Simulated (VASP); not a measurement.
Set up this calculation in VASP 6.6.1, as the native input.

- Task: single point
- Functional: PBE
- Potentials or basis: VASP PAW PBE potentials, release 64 (Be, Ge_d)
- Cutoff: 520 eV
- k mesh: 6 × 6 × 4
- Occupations: gaussian, width 0.1 eV
- Spin: no spin polarisation
- Dipole correction: no
- Further INCAR settings: ALGO = Fast; EDIFF = 1e-06; NBANDS = 37

The structure of Be2Ge lies in POSCAR:

```
Be2Ge
1.0
    5.0548836055      0.0000000000      0.0000000000
   -2.5274418028      4.3776576155      0.0000000000
    0.0000000000      0.0000000000      5.5610935582
Be Ge
6 3
Direct
    0.4150000000      0.2720000000      0.2130000000
    0.7280000000      0.1430000000      0.5463333333
    0.8570000000      0.5850000000      0.8796666667
    0.2720000000      0.4150000000      0.7870000000
    0.1430000000      0.7280000000      0.4536666667
    0.5850000000      0.8570000000      0.1203333333
    0.4650000000      0.0000000000      0.3333333333
    0.0000000000      0.4650000000      0.6666666667
    0.5350000000      0.5350000000      0.0000000000
```

One way to write it, as run:

INCAR

```
SYSTEM = Be2Ge
PREC = Accurate
ENCUT = 520
EDIFF = 1E-6
ISMEAR = 0
SIGMA = 0.1
LREAL = .False.
LASPH = .True.
NELM = 60
ALGO = Fast
ISIF = 2
LWAVE = .False.
LCHARG = .False.
GGA = PE
NBANDS = 37
```

KPOINTS

```
regular mesh
0
Gamma
  6 6 4
  0 0 0
```

Potentials or basis: VASP PAW PBE potentials, release 64 (Be, Ge_d).

Command:

```console
$ cat potpaw_PBE.64/Be/POTCAR potpaw_PBE.64/Ge_d/POTCAR > POTCAR
$ mpirun -np 1 vasp_std > vasp.out
```

Results of the run:

```
Pressure               : 94.8 GPa
Largest force          : 5.464 eV/Å
Band gap on the k mesh : zero (bands 27 and 28 overlap by 0.60 eV)
```

Caveat: the cell stands under pressure; forces of over 1 eV/Å act on the atoms, so gaps and moduli don't describe the material at rest.

Run time: 97 s on 1 thread of AMD EPYC 9R45 96-Core Processor (Zen 5) (shared host), peak memory 0.24 GiB.
